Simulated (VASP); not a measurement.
SnSe2:

```
Sn Se
1.0
     1.91229    1.10406    6.33509
    -1.91229    1.10406    6.33509
     0.00000   -2.20812    6.33509
Sn Se
1 2
Direct
  0.00000 0.00000 0.00000
  0.25056 0.25056 0.25056
  0.74944 0.74944 0.74944
```

Base run:

| Quantity | Value |
| --- | --- |
| Program | VASP 6.6.1 |
| Functional | r2SCAN |
| Potentials or basis | VASP PAW PBE potentials, release 64 (Sn_d, Se) |
| Cutoff | 550 eV |
| k mesh | 6 × 6 × 6 |
| Occupations | methfessel-paxton, width 0.05 eV |
| Spin | no spin polarisation |

Its results: band gap on the k mesh 0.58 eV (least direct gap 0.82 eV); pressure 1.0 GPa; largest force 0.021 eV/Å.

The run is repeated on the same cell with these changes: occupations from methfessel-paxton, width 0.05 eV to gaussian, width 0.01 eV; dispersion from none to rVV10. What comes out?

Band gap on the k mesh 0.55 eV (least direct gap 0.79 eV); pressure 0.3 GPa; largest force 0.025 eV/Å.

Caveats: semilocal functionals underestimate gaps, and a narrow one can read as zero; the PAW data sets were made with another functional, which shifts forces and pressure a little; spin-orbit coupling is left out, which moves the levels of the heavy elements.

A k mesh can miss the band edges.

Cost: two timed runs behind this (inputs of 3 atoms) took 14 min of wall time each, on one MPI rank of Intel Xeon (Emerald Rapids) or Intel Xeon 8481C. Of these: r2SCAN single point, 14 min. Launch command: `mpirun -np 1 vasp_std > vasp.out`. The hosts were shared with other jobs, which can slow a run.
